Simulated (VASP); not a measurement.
## LiTlSe2: single point with PBE

Crystal: LiTlSe2.

```
Li Se Tl
1.0
     8.62495    0.00000    0.00000
     0.00000    8.62495    0.00000
     0.00000    0.00000    6.04834
Li Se Tl
4 8 4
Direct
  0.00128 0.00149 0.00541
  0.99873 0.49824 0.00234
  0.51064 0.99223 0.00432
  0.50680 0.51032 0.00272
  0.99729 0.24568 0.23333
  0.24999 0.99577 0.77015
  0.99945 0.75043 0.23414
  0.25055 0.50058 0.76664
  0.50250 0.24788 0.22993
  0.75016 0.00141 0.77776
  0.49777 0.74735 0.23052
  0.75181 0.50361 0.77257
  0.24942 0.24971 0.50009
  0.24968 0.74832 0.50141
  0.74906 0.25289 0.49669
  0.75164 0.75099 0.49673
```

```json
{
 "Program": "VASP 6.6.1",
 "Task": "single point",
 "Functional": "PBE",
 "Potentials or basis": "VASP PAW PBE potentials, release 64 (Li_sv, Se, Tl_d)",
 "Cutoff": "520 eV",
 "k mesh": "2 × 2 × 2",
 "Occupations": "fermi-dirac, width 0.02 eV",
 "Spin": "no spin polarisation"
}
```

The largest force is 0.441 eV/Å and the band gap on the k mesh is 0.36 eV.

Forces in eV/Å, atoms in the order of the input:
```
Li  -0.011 -0.094 -0.085
Li   0.057  0.008  0.004
Li  -0.247  0.117 -0.027
Li  -0.123 -0.290 -0.088
Se   0.173  0.143 -0.192
Se   0.110  0.187  0.158
Se   0.100 -0.038 -0.314
Se   0.040 -0.122  0.305
Se  -0.191  0.072 -0.192
Se   0.134  0.003 -0.273
Se   0.101  0.115  0.036
Se   0.012 -0.099 -0.058
Tl   0.091 -0.128  0.032
Tl  -0.034  0.074 -0.023
Tl  -0.068 -0.088  0.427
Tl  -0.145  0.140  0.291
```

Levels at points of the mesh, in eV from the valence-band top:
```tsv
k point	band 54	band 55	band 56	band 57	band 58	band 59
(0.00, 0.00, 0.00)	-0.23	-0.02	0.00	0.36	1.55	2.00
(0.50, 0.00, 0.00)	-0.76	-0.18	-0.13	1.55	1.60	2.11
(0.00, 0.50, 0.00)	-0.74	-0.15	-0.11	1.52	1.55	2.10
(0.50, 0.50, 0.00)	-0.75	-0.71	-0.69	2.10	2.13	2.16
(0.00, 0.00, 0.50)	-0.51	-0.44	-0.37	0.65	0.73	1.91
(0.50, 0.00, 0.50)	-0.72	-0.59	-0.57	1.51	1.56	2.14
(0.00, 0.50, 0.50)	-0.75	-0.53	-0.49	1.48	1.52	2.15
(0.50, 0.50, 0.50)	-0.50	-0.47	-0.44	2.04	2.06	2.08
```

Run time: 8.6 min on 1 thread of Intel Xeon 8259CL (shared host), peak memory 0.54 GiB.

Caveat: the k points lie up to 0.52 Å⁻¹ apart; the atoms stand as in a frame of molecular dynamics; spin-orbit coupling is left out, which moves the levels of the heavy elements. A k mesh can miss the band edges.
